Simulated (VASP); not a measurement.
# Hf2Ge3 (P-3m1) in VASP: notebook

The runs below take Hf2Ge3 through single point, with PBE.

Program: VASP 6.6.1. These are calculated values, not measurements. Logs are shortened: lines on timing, memory, paths and dates and some standing lists are left out, and cuts for length are marked.

## Step 1: The cell of the first run

The structure is trigonal, space group P-3m1 (No. 164). Conventional cell: a = 4.769 Å, b = 4.769 Å, c = 5.402 Å, α = 90.00°, β = 90.00°, γ = 120.00°. Hf (site symmetry 3m) has 8 Ge at 2.67 to 3.01 Å within 3.5 Å. Within 3.5 Å of Ge (site symmetry 3m) lie 5 Hf at 2.67 to 2.77 Å and 3 Ge at 3.14 Å. Ge (site symmetry -3m) has 6 Hf at 3.01 Å and 6 Ge at 3.14 Å within 4.0 Å.

The cell was generated, and may not be a known phase.

## Step 2: Single point, PBE

File INCAR:

```
PREC = Accurate
ENCUT = 500
EDIFF = 1E-6
ISMEAR = 0
SIGMA = 0.2
LREAL = F
LASPH = T
NELM = 120
ALGO = Normal
ISIF = 2
LWAVE = F
LCHARG = T
GGA = PE
LELF = T
LVHAR = T
NBANDS = 39
GGA_COMPAT = F
```

File KPOINTS:

```
regular mesh
0
Gamma
  4 4 3
```

File POSCAR:

```
Hf2Ge3
1.0
    4.7686167832      0.0000000000      0.0000000000
   -2.3843083916      4.1297432752      0.0000000000
    0.0000000000      0.0000000000      5.4024537913
Hf Ge
2 3
Direct
    0.3333333333      0.6666666667      0.7743127193
    0.6666666667      0.3333333333      0.2256872807
    0.3333333333      0.6666666667      0.2795043264
    0.6666666667      0.3333333333      0.7204956736
    0.0000000000      0.0000000000      0.0000000000
```

Potentials or basis: VASP PAW PBE potentials, release 64 (Hf_pv, Ge_d).

Launch:

```console
$ cat potpaw_PBE.64/Hf_pv/POTCAR potpaw_PBE.64/Ge_d/POTCAR > POTCAR
$ mpirun -np 1 vasp_std > vasp.out
```

OUTCAR:

```text
PREC = Accurate
   ENCUT = 500
   EDIFF = 1E-6
   ISMEAR = 0
   LREAL = F
   LASPH = T
   NELM = 120
   ISIF = 2
   GGA = PE

 ion  position               nearest neighbor table
   1  0.333  0.667  0.774-   3 2.67   3 2.73   4 2.77   4 2.77   4 2.77   5 3.01   5 3.01   5 3.01
                             2 3.68   2 3.68   2 3.68
   2  0.667  0.333  0.226-   4 2.67   4 2.73   3 2.77   3 2.77   3 2.77   5 3.01   5 3.01   5 3.01
                             1 3.68   1 3.68   1 3.68
   3  0.333  0.667  0.280-   1 2.67   1 2.73   2 2.77   2 2.77   2 2.77
   4  0.667  0.333  0.720-   2 2.67   2 2.73   1 2.77   1 2.77   1 2.77
   5  0.000  0.000  0.000-   1 3.01   2 3.01   2 3.01   1 3.01   2 3.01   1 3.01

  LATTYP: Found a hexagonal cell.
 ALAT       =     4.7686167832
 C/A-ratio  =     1.1329184199

  Lattice vectors:

 A1 = (   4.7686167832,   0.0000000000,   0.0000000000)
 A2 = (  -2.3843083916,   4.1297432752,   0.0000000000)
 A3 = (   0.0000000000,   0.0000000000,   5.4024537913)

Analysis of symmetry for initial positions (statically):
=====================================================================
 Subroutine PRICEL returns:
 Original cell was already a primitive cell.

 Routine SETGRP: Setting up the symmetry group for a
 hexagonal supercell.

 Subroutine GETGRP returns: Found 12 space group operations
 (whereof 12 operations were pure point group operations)
 out of a pool of 24 trial point group operations.

The static configuration has the point symmetry D_3d.

Analysis of symmetry for dynamics (positions and initial velocities):
=====================================================================
 Subroutine PRICEL returns:
 Original cell was already a primitive cell.

 Routine SETGRP: Setting up the symmetry group for a
 hexagonal supercell.

 Subroutine GETGRP returns: Found 12 space group operations
 (whereof 12 operations were pure point group operations)
 out of a pool of 24 trial point group operations.

The dynamic configuration has the point symmetry D_3d.

 Subroutine INISYM returns: Found 12 space group operations
 (whereof 12 operations are pure point group operations),
 and found     1 'primitive' translations

----------------------------------------------------------------------------------------

                                     Primitive cell

  volume of cell :     106.3914

  direct lattice vectors                    reciprocal lattice vectors
     4.768616783  0.000000000  0.000000000     0.209704416  0.121072901  0.000000000
    -2.384308392  4.129743275  0.000000000     0.000000000  0.242145803  0.000000000
     0.000000000  0.000000000  5.402453791     0.000000000  0.000000000  0.185101074

  length of vectors
     4.768616783  4.768616783  5.402453791     0.242145803  0.242145803  0.185101074

  position of ions in fractional coordinates (direct lattice)
     0.333333333  0.666666667  0.774312719
     0.666666667  0.333333333  0.225687281
     0.333333333  0.666666667  0.279504326
     0.666666667  0.333333333  0.720495674
     0.000000000  0.000000000  0.000000000

  ion indices of the primitive-cell ions
   primitive index   ion index
                 1           1
                 2           2
                 3           3
                 4           4
                 5           5

----------------------------------------------------------------------------------------

 KPOINTS: regular mesh

Automatic generation of k-mesh.
 Grid dimensions read from file:
 generate k-points for:    4    4    3

 Generating k-lattice:

  Cartesian coordinates                     Fractional coordinates (reciprocal lattice)
     0.052426104  0.030268225  0.000000000     0.250000000  0.000000000  0.000000000
     0.000000000  0.060536451  0.000000000     0.000000000  0.250000000  0.000000000
     0.000000000  0.000000000  0.061700358     0.000000000  0.000000000  0.333333333

  Length of vectors
     0.060536451  0.060536451  0.061700358

  Shift w.r.t. Gamma in fractional coordinates (k-lattice)
     0.000000000  0.000000000  0.000000000

 Subroutine IBZKPT returns following result:
 ===========================================

 Found      9 irreducible k-points:

 Following reciprocal coordinates:
            Coordinates               Weight
  0.000000  0.000000  0.000000      1.000000
  0.250000  0.000000  0.000000      6.000000
  0.500000  0.000000  0.000000      3.000000
  0.250000  0.250000  0.000000      6.000000
  0.000000  0.000000  0.333333      2.000000
  0.250000  0.000000  0.333333      6.000000
  0.000000  0.250000  0.333333      6.000000
  0.500000  0.000000  0.333333      6.000000
  0.250000  0.250000  0.333333     12.000000
   k-points           NKPTS =      9   k-points in BZ     NKDIM =      9   number of bands    NBANDS=     39
   number of dos      NEDOS =    301   number of ions     NIONS =      5
   total plane-waves  NPLWV =  51840
   dimension x,y,z NGX =    36 NGY =   36 NGZ =   40
   dimension x,y,z NGXF=    72 NGYF=   72 NGZF=   80
   ions per type =               2   3
   NGX,Y,Z   is equivalent  to a cutoff of  12.55, 12.55, 12.31 a.u.
   NGXF,Y,Z  is equivalent  to a cutoff of  25.10, 25.10, 24.62 a.u.
 SYSTEM =  unknown system
   PREC   = accura    normal or accurate (medium, high low for compatibility)
   ISTART =      0    job   : 0-new  1-cont  2-samecut
   ICHARG =      2    charge: 1-file 2-atom 10-const
   ISPIN  =      1    spin polarized calculation?
   LNONCOLLINEAR =      F non collinear calculations
   LSORBIT =      F    spin-orbit coupling
   LASPH  =      T    aspherical Exc in radial PAW
   ENCUT  =  500.0 eV  36.75 Ry    6.06 a.u.   8.69  8.69  9.85*2*pi/ulx,y,z
   NELM   =    120;   NELMIN=  2; NELMDL= -5     # of ELM steps
   EDIFF  = 0.1E-05   stopping-criterion for ELM
   LREAL  =      F    real-space projection
   EDIFFG = 0.1E-04   stopping-criterion for IOM
   NSW    =      0    number of steps for IOM
   IBRION =     -1    ionic relax: 0-MD 1-quasi-New 2-CG
   NFREE  =      0    steps in history (QN), initial steepest desc. (CG)
   ISIF   =      2    stress and relaxation
   ISYM   =      2    0-nonsym 1-usesym 2-fastsym
   POTIM  = 0.5000    time-step for ionic-motion
   TEBEG  =    0.0;   TEEND  =   0.0 temperature during run
   PSTRESS=    0.0 pullay stress
   NELECT =      62.0000    total number of electrons
   NUPDOWN=      -1.0000    fix difference up-down
   EMIN   =  10.00;   EMAX   =-10.00  energy-range for DOS
   EFERMI =   0.00;   METHOD = LEGACY
   ISMEAR =     0;   SIGMA  =   0.20  broadening in eV -4-tet -1-fermi 0-gaus
   EFERMI_NEDOS =   21; number of points for ismear=-14 and -15
   IALGO  =     38    algorithm
   IMIX   =      4    mixing-type and parameters
     AMIX     =   0.40;   BMIX     =  1.00
     AMIX_MAG =   1.60;   BMIX_MAG =  1.00
  volume/ion in A,a.u.               =      21.28       143.59
  Fermi-wavevector in a.u.,A,eV,Ry     =   1.367424  2.584057 25.440834  1.869849
  Thomas-Fermi vector in A             =   2.493478
   LORBIT       =      0    0 simple, 1 ext, 2 COOP (PROOUT), +10 PAW based schemes
   GGA     = PE    functional components
   LHFCALC =     F    Hartree Fock is set to
   AEXX    =    0.0000 exact exchange contribution
   IVDW    =     0    specifies the selected vdW correction
   LEPSILON=     F    determine dielectric tensor
   LRPA    =     F    only Hartree local field effects (RPA)
 non-spin polarized calculation
 Gauss-broadening in eV      SIGMA  =   0.20
  energy-cutoff  :      500.00
  volume of cell :      106.39
 maximum number of plane-waves:      2710
 NGX is ok and might be reduce to    36

 number of electron      62.0000046 magnetization

 Free energy of the ion-electron system (eV)
  ---------------------------------------------------
  ext. energy  EPLUGINS =         0.00000000
  ---------------------------------------------------
  free energy    TOTEN  =       -34.00085658 eV

  energy without entropy =      -33.91981042  energy(sigma->0) =      -33.96033350

 E-fermi :   5.3019     XC(G=0): -10.8588

 val. band max:        5.2917022219   @ k =   0.2500   0.0000   0.0000
 cond. band min:       5.3307998612   @ k =   0.0000   0.2500   0.3333
 fundamental gap:      0.0390976393
 Fermi energy:         5.3018578187

 k-point     1 :       0.0000    0.0000    0.0000
  band No.  band energies     occupation
      1     -25.7480      2.00000
      2     -25.7480      2.00000
      3     -25.7147      2.00000
      4     -25.7052      2.00000
      5     -25.7052      2.00000
      6     -25.6265      2.00000
[... 31 lines left out ...]
     38       8.7171      0.00000
     39       9.0581      0.00000

 k-point     2 :       0.2500    0.0000    0.0000
  band No.  band energies     occupation
      1     -25.7514      2.00000
      2     -25.7498      2.00000
      3     -25.7225      2.00000
      4     -25.7026      2.00000
      5     -25.6936      2.00000
      6     -25.6359      2.00000
[... 31 lines left out ...]
     38       8.1287      0.00000
     39       8.3602      0.00000

 k-point     3 :       0.5000    0.0000    0.0000
  band No.  band energies     occupation
      1     -25.7544      2.00000
      2     -25.7527      2.00000
      3     -25.7283      2.00000
      4     -25.7004      2.00000
      5     -25.6763      2.00000
      6     -25.6518      2.00000
[... 31 lines left out ...]
     38       8.5378      0.00000
     39       9.0767      0.00000

 k-point     4 :       0.2500    0.2500    0.0000
  band No.  band energies     occupation
      1     -25.7595      2.00000
      2     -25.7449      2.00000
      3     -25.7314      2.00000
      4     -25.6997      2.00000
      5     -25.6770      2.00000
      6     -25.6514      2.00000
[... 31 lines left out ...]
     38       8.5061      0.00000
     39       8.8313      0.00000
[... 124 lines left out ...]
     38       8.3164      0.00000
     39       9.3077      0.00000

 k-point     8 :       0.5000    0.0000    0.3333
  band No.  band energies     occupation
      1     -25.7601      2.00000
      2     -25.7466      2.00000
      3     -25.7440      2.00000
      4     -25.7088      2.00000
      5     -25.6671      2.00000
      6     -25.6539      2.00000
[... 31 lines left out ...]
     38       8.6248      0.00000
     39       9.0209      0.00000

 k-point     9 :       0.2500    0.2500    0.3333
  band No.  band energies     occupation
      1     -25.7547      2.00000
      2     -25.7519      2.00000
      3     -25.7444      2.00000
      4     -25.7087      2.00000
      5     -25.6671      2.00000
      6     -25.6536      2.00000
[... 31 lines left out ...]
     38       8.5306      0.00000
     39      10.2878      0.00000

------------------------ aborting loop because EDIFF is reached ----------------------------------------

  FORCE on cell =-STRESS in cart. coord.  units (eV):
  Direction    XX          YY          ZZ          XY          YZ          ZX
  --------------------------------------------------------------------------------------
  -------------------------------------------------------------------------------------
  Total       -0.7018970     -0.7018970     -0.1289792      0.0000000     -0.0000000      0.0000000
  in kB      -10.5700592    -10.5700592     -1.9423326      0.0000000     -0.0000000      0.0000000
  external PRESSURE =      -7.6941503 kB  Pullay stress =       0.0000000 kB

 VOLUME and BASIS-vectors are now :
 -----------------------------------------------------------------------------
  energy-cutoff  :      500.00
  volume of cell :      106.39
      direct lattice vectors                 reciprocal lattice vectors
     4.768616783  0.000000000  0.000000000     0.209704416  0.121072901  0.000000000
    -2.384308392  4.129743275  0.000000000     0.000000000  0.242145803  0.000000000
     0.000000000  0.000000000  5.402453791     0.000000000  0.000000000  0.185101074

 POSITION                                       TOTAL-FORCE (eV/Angst)
 -----------------------------------------------------------------------------------
     -0.00000      2.75316      4.18319         0.000000     -0.000000      0.041034
      2.38431      1.37658      1.21927        -0.000000     -0.000000     -0.041034
     -0.00000      2.75316      1.51001        -0.000000     -0.000000     -0.045501
      2.38431      1.37658      3.89244         0.000000      0.000000      0.045501
      0.00000      0.00000      0.00000        -0.000000     -0.000000     -0.000000
 -----------------------------------------------------------------------------------
    total drift:                                0.000000     -0.000000      0.000000

  FREE ENERGIE OF THE ION-ELECTRON SYSTEM (eV)
  ---------------------------------------------------
  free  energy   TOTEN  =       -34.0008565836 eV

  energy  without entropy=      -33.9198104153  energy(sigma->0) =      -33.96033350
```

It used 55 s of CPU time on 1 thread of Intel Xeon 8481C, on a shared host.

Results:

| Quantity | Value |
| --- | --- |
| Free energy | -34.0009 eV |
| Pressure | -0.8 GPa |
| Largest force | 0.046 eV/Å |
| Band gap on the k mesh | zero (bands 31 and 32 overlap by 0.25 eV) |

Forces in eV/Å, atoms in the order of the input:
```
Hf   0.000  0.000  0.041
Hf   0.000  0.000 -0.041
Ge   0.000  0.000 -0.046
Ge   0.000  0.000  0.046
Ge   0.000  0.000  0.000
```

Stress tensor (GPa, compression positive):
```
-1.06  0.00  0.00
 0.00 -1.06  0.00
 0.00  0.00 -0.19
```

Caveat: the k points lie up to 0.39 Å⁻¹ apart; spin-orbit coupling is left out, which moves the levels of the heavy elements.

## Step 3: Single point, PBE

This run uses another cell than the first one, of 22.31 Å³/atom.

INCAR: that of step 2 with these lines changed.

```diff
@@ -11,6 +11,4 @@
 LWAVE = F
-LCHARG = T
+LCHARG = F
 GGA = PE
-LELF = T
-LVHAR = T
 NBANDS = 39
```

File KPOINTS:

```
regular mesh
0
Gamma
  5 5 2
```

File POSCAR:

```
Hf2Ge3
1.0
    3.7715670873      0.0000000000      0.0000000000
   -1.8857835437      3.2662729097      0.0000000000
    0.0000000000      0.0000000000      9.0539983249
Hf Ge
2 3
Direct
    0.0000000000      0.0000000000      0.8299771156
    0.0000000000      0.0000000000      0.1700228844
    0.3333333333      0.6666666667      0.6622462695
    0.6666666667      0.3333333333      0.3377537305
    0.0000000000      0.0000000000      0.5000000000
```

Potentials or basis: VASP PAW PBE potentials, release 64 (Hf_pv, Ge_d).

Launch:

```console
$ cat potpaw_PBE.64/Hf_pv/POTCAR potpaw_PBE.64/Ge_d/POTCAR > POTCAR
$ mpirun -np 1 vasp_std > vasp.out
```

It took 46 s on 1 thread of Intel Xeon 8481C, shared host; peak memory 0.23 GiB.

The run converged. Its results:

- Free energy: -31.6502 eV
- Pressure: -0.1 GPa
- Largest force: 0.023 eV/Å
- Band gap on the k mesh: zero (bands 31 and 32 overlap by 0.88 eV)

Forces in eV/Å, atoms in the order of the input:
```
Hf   0.000  0.000  0.008
Hf   0.000  0.000 -0.008
Ge   0.000  0.000  0.023
Ge   0.000  0.000 -0.023
Ge   0.000  0.000  0.000
```

Stress tensor (GPa, compression positive):
```
 0.18  0.00  0.00
 0.00  0.18  0.00
 0.00  0.00 -0.62
```

Levels at points of the mesh, in eV from the Fermi level:
| k point | band 28 | band 29 | band 30 | band 31 | band 32 | band 33 | band 34 | band 35 |
| --- | --- | --- | --- | --- | --- | --- | --- | --- |
| (0.00, 0.00, 0.00) | -0.90 | -0.53 | -0.53 | 0.30 | 1.04 | 1.04 | 2.08 | 2.08 |
| (0.00, 0.00, 0.50) | -0.86 | -0.49 | -0.49 | 0.85 | 0.94 | 0.94 | 1.50 | 1.50 |

Caveat: the k points lie up to 0.38 Å⁻¹ apart, too coarse for converged energies and pressures of a metal; spin-orbit coupling is left out, which moves the levels of the heavy elements.

The gap in the log of VASP goes by the Fermi energy; the results here count the filled bands.